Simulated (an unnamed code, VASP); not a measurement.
**Two plane-wave programs on Na**

Contents of POSCAR:

```
Na
1.0
   -2.1810250000      2.1810250000      2.1175000000
    2.1810250000     -2.1810250000      2.1175000000
    2.1810250000      2.1810250000     -2.1175000000
Na
1
Direct
    0.0000000000      0.0000000000      0.0000000000
```

Contents of INCAR.step1:

```
ALGO = Normal ; EDIFF = 1E-4
ENCUT = 520 ; GGA = PE
ISMEAR = 0 ; LASPH = T
LCHARG = F ; LREAL = F
LWAVE = T ; NBANDS = 10
NELM = 100 ; PREC = Accurate
SIGMA = 0.15
```

Contents of INCAR.step2:

```
ALGO = Normal ; EDIFF = 1E-6
ENCUT = 520 ; ISIF = 2
ISMEAR = 0 ; ISTART = 1
LASPH = T ; LCHARG = F
LMIXTAU = T ; LREAL = F
LWAVE = F ; METAGGA = R2SCAN
NBANDS = 10 ; NELM = 100
PREC = Accurate ; SIGMA = 0.15
```

Contents of KPOINTS:

```
k-points
0
Gamma
  16 16 16
```

Input for the unnamed code:

```yaml
crystal:
  lattice:
    - [-2.181025, 2.181025, 2.1175]
    - [2.181025, -2.181025, 2.1175]
    - [2.181025, 2.181025, -2.1175]
  atoms:
    - { symbol: Na, position: [0.0, 0.0, 0.0] }
basis:
  ecutwfc: 500
kpoints:
  mp_grid: { grid: [16, 16, 16] }
hamiltonian:
  xc: r2scan
scf:
  occupations: { method: gaussian, width: 0.15 }
output:
  forces: true
  stress: true
  eigenvalues: true
```

Change from the starting cell: strain +0.030 along x and y, +0.000 along z, atoms carried along.

Alike in both runs: task single point; functional r2SCAN; k mesh 16 × 16 × 16; occupations gaussian, width 0.15 eV; no spin polarisation.

|  | VASP | unnamed code |
| --- | --- | --- |
| version | VASP 6.6.1 | unnamed code |
| potentials or method | VASP PAW PBE potentials, release 64 (Na_pv) | scalar-relativistic, plane waves, PAW |
| plane-wave cutoff (eV) | 520 | 500 |
| valence electrons in the cell | 7 | 9 |

The unnamed code gave:

* gap on the k mesh at the Fermi level (eV): none
* pressure (GPa): -0.5
* traceless stress, the component that is largest in VASP (GPa): 0.04

Task: What did VASP give for the same quantities?

Result: gap on the k mesh at the Fermi level (eV): none; pressure (GPa): -0.5; traceless stress, the component that is largest in VASP (GPa): 0.06.

VASP's potentials were made for PBE, not for r2SCAN. A gap of «none» marks a metal or a gap that the smearing closes. VASP's potentials hold 7 valence electrons a cell and the unnamed code's 9, so a difference there can come from the potentials and not from the codes.
